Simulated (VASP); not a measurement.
# Si16C16O (a cell with a defect) in VASP: single point with PBE

Aim: the single point of Si16C16O (a cell with a defect) with PBE.

Everything below comes from runs of VASP 6.6.1. Logs are shortened: lines on timing, memory, paths and dates and some standing lists are left out, and cuts for length are marked.

### Step 1. The cell of the first run

The cell holds a defect, 33 atoms: a = 6.188 Å, b = 6.188 Å, c = 10.129 Å, α = 90.00°, β = 90.00°, γ = 120.00°.

### Step 2. Single point, PBE

INCAR reads:

```
PREC = Accurate ; ENCUT = 520
EDIFF = 1E-6 ; ISMEAR = -1
SIGMA = 0.01 ; LREAL = Auto
LASPH = True ; NELM = 120
ALGO = Normal ; ISIF = 2
LWAVE = False ; LCHARG = True
GGA = PE ; LELF = True
LVHAR = True ; NBANDS = 89
GGA_COMPAT = False
```

KPOINTS reads:

```
Automatic mesh
0
Gamma
  1 1 1
  0.25 0.25 0.25
```

POSCAR reads:

```
Si16C16O
1.0
    6.1879230300      0.0000000600      0.0000000000
   -3.0939615600      5.3588985100      0.0000000000
    0.0000000000      0.0000000000     10.1287833600
Si C O
16 16 1
Direct
    0.3343047205      0.1837301039      0.9290407017
    0.1777372223      0.3459119418      0.4346010615
    0.0156472265      0.0171643480      0.6839733612
    0.0120400976      0.0001367817      0.1918823743
    0.3484634083      0.6832963849      0.9354859970
    0.1761940861      0.8432329855      0.4369778524
    0.0207495049      0.5230395749      0.6815004088
    0.0026312310      0.4991561223      0.1855922803
    0.8079008681      0.2002724906      0.9201855414
    0.6766972427      0.3464275272      0.4344659021
    0.5172485540      0.0179880191      0.6816540304
    0.4973010788      0.0070258786      0.1845560255
    0.8440330159      0.6583938738      0.9358345088
    0.6762033791      0.8470290958      0.4318022061
    0.5187841247      0.5208669214      0.6829493488
    0.5059205478      0.5065794705      0.1837567192
    0.3516238724      0.1859992267      0.7430394878
    0.1728237966      0.3384962388      0.2478501031
    0.0101854287      0.0116574328      0.4973927096
    0.0335479939     -0.0308195801      0.0093877020
    0.3532555810      0.6862953221      0.7471991187
    0.1690108512      0.8310371957      0.2536935492
    0.0117717983      0.5119630451      0.4972862802
    0.0094142499      0.4927348399     -0.0014866544
    0.8539803494      0.1926690619      0.7401494072
    0.6700834092      0.3405606500      0.2480516080
    0.5115681606      0.0128341616      0.4968662890
    0.4603996847      0.0055362072      0.0009058344
    0.8521666385      0.6832417039      0.7478899223
    0.6708976639      0.8436640387      0.2436191902
    0.5130112669      0.5152892827      0.4966943039
    0.5063380477      0.5032175856     -0.0012334157
   -0.2069497851     -0.0510065617      0.9663512045
```

Potentials or basis: VASP PAW PBE potentials, release 64 (Si, C, O).

On the command line:

```console
> cat potpaw_PBE.64/Si/POTCAR potpaw_PBE.64/C/POTCAR potpaw_PBE.64/O/POTCAR > POTCAR
> mpirun -np 1 vasp_std > vasp.out
```

OUTCAR:

```text
PREC = Accurate
   ENCUT = 520
   EDIFF = 1E-6
   ISMEAR = -1
   LREAL = Auto
   LASPH = True
   NELM = 120
   ISIF = 2
   GGA = PE

 ion  position               nearest neighbor table
   1  0.334  0.184  0.929-  28 1.79  20 1.85  32 1.85  17 1.89   9 2.88   3 3.01   5 3.05  13 3.05
                            15 3.08  16 3.11  11 3.13   5 3.14  13 3.15
   2  0.178  0.346  0.435-  23 1.89  18 1.89  19 1.90  31 1.90   8 3.08   7 3.08   4 3.08   3 3.08
                             6 3.08  10 3.09  16 3.09  14 3.09  14 3.10  10 3.10   6 3.11  15 3.11
   3  0.016  0.017  0.684-  19 1.89  25 1.89  17 1.90  29 1.90   1 3.01  15 3.07   7 3.07   6 3.08
                             2 3.08  11 3.09  11 3.10   7 3.11  15 3.12  14 3.14
   4  0.012  0.000  0.192-  22 1.86  20 1.87  18 1.90  30 1.90  12 2.98   6 3.02  14 3.03   8 3.07
                             2 3.08  16 3.09  16 3.10   8 3.12
   5  0.348  0.683  0.935-  28 1.87  21 1.91  32 1.92  24 1.93  33 2.42   9 3.04  13 3.05   1 3.05
                            12 3.06  16 3.09   7 3.11  15 3.12  11 3.13   8 3.14   1 3.14  13 3.15
   6  0.176  0.843  0.437-  22 1.86  23 1.88  19 1.89  27 1.90   7 3.01   4 3.02   3 3.08  11 3.08
                            12 3.08   2 3.08  10 3.08  14 3.08  10 3.11   2 3.11  14 3.11   8 3.14
   7  0.021  0.523  0.682-  23 1.87  25 1.87  29 1.89  21 1.90   9 2.99   6 3.01  11 3.07   3 3.07
                            13 3.07   2 3.08  15 3.09  15 3.10  10 3.11   3 3.11   5 3.11  11 3.12
   8  0.003  0.499  0.186-  18 1.88  26 1.89  24 1.90  22 1.91  13 3.05  10 3.07   4 3.07   2 3.08
                            12 3.09  16 3.09  16 3.10  12 3.10   4 3.12   5 3.14   9 3.14   6 3.14
   9  0.808  0.200  0.920-  33 1.58  24 1.79  25 1.85  28 2.04  20 2.61  13 2.73   1 2.88  11 2.88
                             7 2.99   5 3.04   8 3.14
  10  0.677  0.346  0.434-  26 1.89  31 1.89  27 1.90  23 1.91  11 3.06   8 3.07   6 3.08  15 3.08
                             2 3.09  14 3.09  16 3.10  14 3.10   2 3.10   6 3.11   7 3.11  12 3.12
  11  0.517  0.018  0.682-  27 1.87  17 1.89  21 1.90  25 1.90   9 2.88  10 3.06   7 3.07   6 3.08
                            15 3.08   3 3.09  14 3.09   3 3.10  15 3.11   7 3.12   1 3.13   5 3.13
  12  0.497  0.007  0.185-  28 1.87  22 1.89  26 1.90  30 1.90   4 2.98   5 3.06  16 3.06   6 3.08
                             8 3.09  14 3.09   8 3.10  10 3.12  16 3.12
  13  0.844  0.658  0.936-  20 1.84  24 1.88  29 1.91  32 1.92  33 2.00   9 2.73   5 3.05   8 3.05
                             1 3.05   7 3.07  16 3.10  15 3.10   5 3.15   1 3.15
  14  0.676  0.847  0.432-  27 1.89  31 1.90  30 1.91  19 1.91   4 3.03   6 3.08  15 3.09  11 3.09
                            10 3.09   2 3.09  12 3.09   2 3.10  10 3.10  16 3.10   6 3.11   3 3.14
  15  0.519  0.521  0.683-  31 1.89  21 1.89  17 1.89  29 1.90   3 3.07   1 3.08  11 3.08  10 3.08
                            14 3.09   7 3.09   7 3.10  13 3.10  11 3.11   2 3.11   3 3.12   5 3.12
  16  0.506  0.507  0.184-  32 1.87  26 1.89  18 1.90  30 1.91  12 3.06   5 3.09   2 3.09   8 3.09
                             4 3.09   4 3.10   8 3.10  10 3.10  13 3.10  14 3.10   1 3.11  12 3.12
  17  0.352  0.186  0.743-   1 1.89  11 1.89  15 1.89   3 1.90
  18  0.173  0.338  0.248-   8 1.88   2 1.89  16 1.90   4 1.90
  19  0.010  0.012  0.497-   3 1.89   6 1.89   2 1.90  14 1.91
  20  0.034  0.969  0.009-  33 1.49  13 1.84   1 1.85   4 1.87   9 2.61
  21  0.353  0.686  0.747-  15 1.89  11 1.90   7 1.90   5 1.91
  22  0.169  0.831  0.254-   4 1.86   6 1.86  12 1.89   8 1.91
  23  0.012  0.512  0.497-   7 1.87   6 1.88   2 1.89  10 1.91
  24  0.009  0.493  0.999-   9 1.79  13 1.88   8 1.90   5 1.93
  25  0.854  0.193  0.740-   9 1.85   7 1.87   3 1.89  11 1.90
  26  0.670  0.341  0.248-  16 1.89  10 1.89   8 1.89  12 1.90
  27  0.512  0.013  0.497-  11 1.87  14 1.89  10 1.90   6 1.90
  28  0.460  0.006  0.001-   1 1.79  12 1.87   5 1.87   9 2.04
  29  0.852  0.683  0.748-   7 1.89   3 1.90  15 1.90  13 1.91
  30  0.671  0.844  0.244-  12 1.90   4 1.90  16 1.91  14 1.91
  31  0.513  0.515  0.497-  15 1.89  10 1.89  14 1.90   2 1.90
  32  0.506  0.503  0.999-   1 1.85  16 1.87  13 1.92   5 1.92
  33  0.793  0.949  0.966-  20 1.49   9 1.58  13 2.00   5 2.42

  LATTYP: Found a hexagonal cell.
 ALAT       =     6.1879230300
 C/A-ratio  =     1.6368631786

  Lattice vectors:

 A1 = (   6.1879230300,   0.0000000600,   0.0000000000)
 A2 = (  -3.0939615600,   5.3588985100,   0.0000000000)
 A3 = (   0.0000000000,   0.0000000000,  10.1287833600)

Analysis of symmetry for initial positions (statically):
=====================================================================
 Subroutine PRICEL returns:
 Original cell was already a primitive cell.

 Routine SETGRP: Setting up the symmetry group for a
 hexagonal supercell.

 Subroutine GETGRP returns: Found  1 space group operations
 (whereof  1 operations were pure point group operations)
 out of a pool of 24 trial point group operations.

The static configuration has the point symmetry C_1 .

Analysis of symmetry for dynamics (positions and initial velocities):
=====================================================================
 Subroutine PRICEL returns:
 Original cell was already a primitive cell.

 Routine SETGRP: Setting up the symmetry group for a
 hexagonal supercell.

 Subroutine GETGRP returns: Found  1 space group operations
 (whereof  1 operations were pure point group operations)
 out of a pool of 24 trial point group operations.

The dynamic configuration has the point symmetry C_1 .
[... 91 lines left out ...]

 KPOINTS: Automatic mesh

Automatic generation of k-mesh.
 Grid dimensions read from file:
 generate k-points for:    1    1    1

 Generating k-lattice:

  Cartesian coordinates                     Fractional coordinates (reciprocal lattice)
     0.161605112  0.093302757  0.000000000     1.000000000  0.000000000  0.000000000
    -0.000000002  0.186605511  0.000000000     0.000000000  1.000000000  0.000000000
     0.000000000  0.000000000  0.098728541     0.000000000  0.000000000  1.000000000

  Length of vectors
     0.186605511  0.186605511  0.098728541

  Shift w.r.t. Gamma in fractional coordinates (k-lattice)
     0.250000000  0.250000000  0.250000000

 Subroutine IBZKPT returns following result:
 ===========================================

 Found      6 irreducible k-points:

 Following reciprocal coordinates:
            Coordinates               Weight
  0.250000  0.250000  0.250000      2.000000
 -0.250000  0.500000  0.250000      2.000000
  0.500000  0.250000  0.250000      2.000000
 -0.250000 -0.250000  0.250000      2.000000
  0.250000  0.500000  0.250000      2.000000
  0.500000 -0.250000  0.250000      2.000000
   k-points           NKPTS =      6   k-points in BZ     NKDIM =      6   number of bands    NBANDS=     89
   number of dos      NEDOS =    301   number of ions     NIONS =     33
   total plane-waves  NPLWV = 184320
   dimension x,y,z NGX =    48 NGY =   48 NGZ =   80
   dimension x,y,z NGXF=    96 NGYF=   96 NGZF=  160
   ions per type =              16  16   1
   NGX,Y,Z   is equivalent  to a cutoff of  12.90, 12.90, 13.13 a.u.
   NGXF,Y,Z  is equivalent  to a cutoff of  25.79, 25.79, 26.26 a.u.
 SYSTEM =  unknown system
   PREC   = accura    normal or accurate (medium, high low for compatibility)
   ISTART =      0    job   : 0-new  1-cont  2-samecut
   ICHARG =      2    charge: 1-file 2-atom 10-const
   ISPIN  =      1    spin polarized calculation?
   LNONCOLLINEAR =      F non collinear calculations
   LSORBIT =      F    spin-orbit coupling
   LASPH  =      T    aspherical Exc in radial PAW
   ENCUT  =  520.0 eV  38.22 Ry    6.18 a.u.  11.51 11.51 18.83*2*pi/ulx,y,z
   NELM   =    120;   NELMIN=  2; NELMDL= -5     # of ELM steps
   EDIFF  = 0.1E-05   stopping-criterion for ELM
   LREAL  =      T    real-space projection
   EDIFFG = 0.1E-04   stopping-criterion for IOM
   NSW    =      0    number of steps for IOM
   IBRION =     -1    ionic relax: 0-MD 1-quasi-New 2-CG
   NFREE  =      0    steps in history (QN), initial steepest desc. (CG)
   ISIF   =      2    stress and relaxation
   ISYM   =      2    0-nonsym 1-usesym 2-fastsym
   POTIM  = 0.5000    time-step for ionic-motion
   TEBEG  =    0.0;   TEEND  =   0.0 temperature during run
   PSTRESS=    0.0 pullay stress
   NELECT =     134.0000    total number of electrons
   NUPDOWN=      -1.0000    fix difference up-down
   EMIN   =  10.00;   EMAX   =-10.00  energy-range for DOS
   EFERMI =   0.00;   METHOD = LEGACY
   ISMEAR =    -1;   SIGMA  =   0.01  broadening in eV -4-tet -1-fermi 0-gaus
   EFERMI_NEDOS =   21; number of points for ismear=-14 and -15
   IALGO  =     38    algorithm
   IMIX   =      4    mixing-type and parameters
     AMIX     =   0.40;   BMIX     =  1.00
     AMIX_MAG =   1.60;   BMIX_MAG =  1.00
  volume/ion in A,a.u.               =      10.18        68.68
  Fermi-wavevector in a.u.,A,eV,Ry     =   1.205176  2.277453 19.761775  1.452450
  Thomas-Fermi vector in A             =   2.340880
   LORBIT       =      0    0 simple, 1 ext, 2 COOP (PROOUT), +10 PAW based schemes
   GGA     = PE    functional components
   LHFCALC =     F    Hartree Fock is set to
   AEXX    =    0.0000 exact exchange contribution
   IVDW    =     0    specifies the selected vdW correction
   LEPSILON=     F    determine dielectric tensor
   LRPA    =     F    only Hartree local field effects (RPA)
 non-spin polarized calculation
  energy-cutoff  :      520.00
  volume of cell :      335.88
 maximum number of plane-waves:      9024
 NGX is ok and might be reduce to    48

 number of electron     133.9999996 magnetization

 Free energy of the ion-electron system (eV)
  ---------------------------------------------------
  ext. energy  EPLUGINS =         0.00000000
  ---------------------------------------------------
  free energy    TOTEN  =      -248.78314175 eV

  energy without entropy =     -248.78314175  energy(sigma->0) =     -248.78314175

 E-fermi :   8.7402     XC(G=0): -11.4117

 val. band max:        8.5020521583   @ k =   0.5000  -0.2500   0.2500
 cond. band min:      11.1674475649   @ k =   0.2500   0.5000   0.2500
 fundamental gap:      2.6653954066
 Fermi energy:         8.7402493277

 k-point     1 :       0.2500    0.2500    0.2500
  band No.  band energies     occupation
      1     -13.1060      2.00000
      2      -6.3636      2.00000
      3      -5.8293      2.00000
      4      -5.6735      2.00000
      5      -5.2401      2.00000
      6      -5.0669      2.00000
[... 481 lines left out ...]
     78      13.4736      0.00000
     79      13.7213      0.00000
 [bands above 79 left out]

------------------------ aborting loop because EDIFF is reached ----------------------------------------

  FORCE on cell =-STRESS in cart. coord.  units (eV):
  Direction    XX          YY          ZZ          XY          YZ          ZX
  --------------------------------------------------------------------------------------
  -------------------------------------------------------------------------------------
  Total       12.8510229      9.2124419     13.2143668     -8.1839592     -3.9572204      4.3532604
  in kB       61.3014235     43.9448133     63.0346315    -39.0387873    -18.8765707     20.7657448
  external PRESSURE =      56.0936228 kB  Pullay stress =       0.0000000 kB

 VOLUME and BASIS-vectors are now :
 -----------------------------------------------------------------------------
  energy-cutoff  :      520.00
  volume of cell :      335.88
      direct lattice vectors                 reciprocal lattice vectors
     6.187923030  0.000000060  0.000000000     0.161605112  0.093302757  0.000000000
    -3.093961560  5.358898510  0.000000000    -0.000000002  0.186605511  0.000000000
     0.000000000  0.000000000 10.128783360     0.000000000  0.000000000  0.098728541

 POSITION                                       TOTAL-FORCE (eV/Angst)
 -----------------------------------------------------------------------------------
      1.50020      0.98459      9.41005        -0.501549     -0.321501      0.363878
      0.02959      1.85371      4.40198         0.107191     -0.061279      0.007411
      0.04372      0.09198      6.92782         0.018729     -0.051695      0.073676
      0.07408      0.00073      1.94353        -0.001253      0.065651     -0.027865
      0.04217      3.66172      9.47533        -0.210051     -0.551377     -0.002815
     -1.51866      4.51880      4.42605         0.134921     -0.024788     -0.059119
[... 25 lines left out ...]
      1.57625      2.69669     10.11629        -0.163322     -0.136220     -0.148811
      1.97118      5.08556      9.78796         2.083601     -0.574977      0.260273
 -----------------------------------------------------------------------------------
    total drift:                               -0.003742     -0.014413      0.026562

  FREE ENERGIE OF THE ION-ELECTRON SYSTEM (eV)
  ---------------------------------------------------
  free  energy   TOTEN  =      -248.7831417535 eV

  energy  without entropy=     -248.7831417535  energy(sigma->0) =     -248.78314175
```

Run time: 7.9 min. Hardware: 1 thread of Intel Xeon 8481C, shared host; peak memory 0.47 GiB.

What came out:

```
Free energy            : -248.7831 eV
Pressure               : 5.6 GPa
Largest force          : 2.177 eV/Å
Band gap on the k mesh : 2.67 eV
```

Forces on the atoms (eV/Å):
```
Si  -0.502 -0.322  0.364
Si   0.107 -0.061  0.007
Si   0.019 -0.052  0.074
Si  -0.001  0.066 -0.028
Si  -0.210 -0.551 -0.003
Si   0.135 -0.025 -0.059
Si   0.039 -0.067 -0.028
Si  -0.032  0.096 -0.009
Si  -1.655 -0.008  0.078
Si   0.101 -0.039 -0.008
Si  -0.033 -0.041 -0.022
Si   0.071  0.163 -0.167
Si  -0.151  0.200 -0.034
Si   0.115 -0.062  0.007
Si   0.040 -0.144  0.056
Si  -0.085  0.066 -0.009
C   -0.315  0.008  0.138
C    0.161 -0.112  0.076
C   -0.104  0.036  0.046
C   -1.281  0.282 -0.275
C   -0.125  0.050 -0.024
C    0.339  0.046 -0.177
C   -0.092  0.078 -0.012
C    0.400  0.119  0.064
C   -0.510  0.005  0.037
C    0.169 -0.092 -0.037
C   -0.110  0.018 -0.039
C    1.533  1.059 -0.315
C   -0.128  0.071  0.043
C    0.266 -0.088  0.112
C   -0.080  0.012  0.035
C   -0.163 -0.136 -0.149
O    2.084 -0.575  0.260
```

Stress tensor (GPa, compression positive):
```
 6.13 -3.90  2.08
-3.90  4.39 -1.89
 2.08 -1.89  6.30
```

Caveat: the k points lie up to 0.59 Å⁻¹ apart.
